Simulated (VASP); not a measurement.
A run of VASP 6.6.1:

File POSCAR:

```
BePd
1.0
    2.9255200000      0.0000000000      0.0000000000
    0.0000000000      2.9255200000      0.0000000000
    0.0000000000      0.0000000000      2.5879600000
Be Pd
1 1
Direct
    0.0000000000      0.0000000000      0.0000000000
    0.5000000000      0.5000000000      0.5000000000
```

Contents of INCAR.step1:

```
  ALGO = Normal
  EDIFF = 1E-4
  ENCUT = 520
  GGA = PE
  ISMEAR = 0
  LASPH = T
  LCHARG = F
  LREAL = F
  LWAVE = T
  NBANDS = 13
  NELM = 80
  PREC = Accurate
  SIGMA = 0.15
```

The input INCAR.step2:

```
  ALGO = Normal
  EDIFF = 1E-6
  ENCUT = 520
  ISIF = 2
  ISMEAR = 0
  ISTART = 1
  LASPH = T
  LCHARG = T
  LELF = T
  LMIXTAU = T
  LREAL = F
  LVHAR = T
  LWAVE = F
  METAGGA = R2SCAN
  NBANDS = 13
  NELM = 80
  PREC = Accurate
  SIGMA = 0.15
```

KPOINTS

```
k-points
0
Gamma
  16 16 16
```

Potentials or basis: VASP PAW PBE potentials, release 64 (Be, Pd).

Run with:

```sh
$ cat potpaw_PBE.64/Be/POTCAR potpaw_PBE.64/Pd/POTCAR > POTCAR
$ cp INCAR.step1 INCAR
$ mpirun -np 1 vasp_std > vasp.out
$ cp INCAR.step2 INCAR
$ mpirun -np 1 vasp_std > vasp.out
```

Hardware: 1 thread of Intel(R) Xeon(R) Platinum 8259CL CPU @ 2.50GHz (Skylake/Cascade Lake) (shared host).

Question: Estimate the wall time of this run.

Answer: It took 4.1 min on 1 thread of Intel(R) Xeon(R) Platinum 8259CL CPU @ 2.50GHz (Skylake/Cascade Lake), on a shared host, peak memory 0.24 GiB. Counts: k points 405.
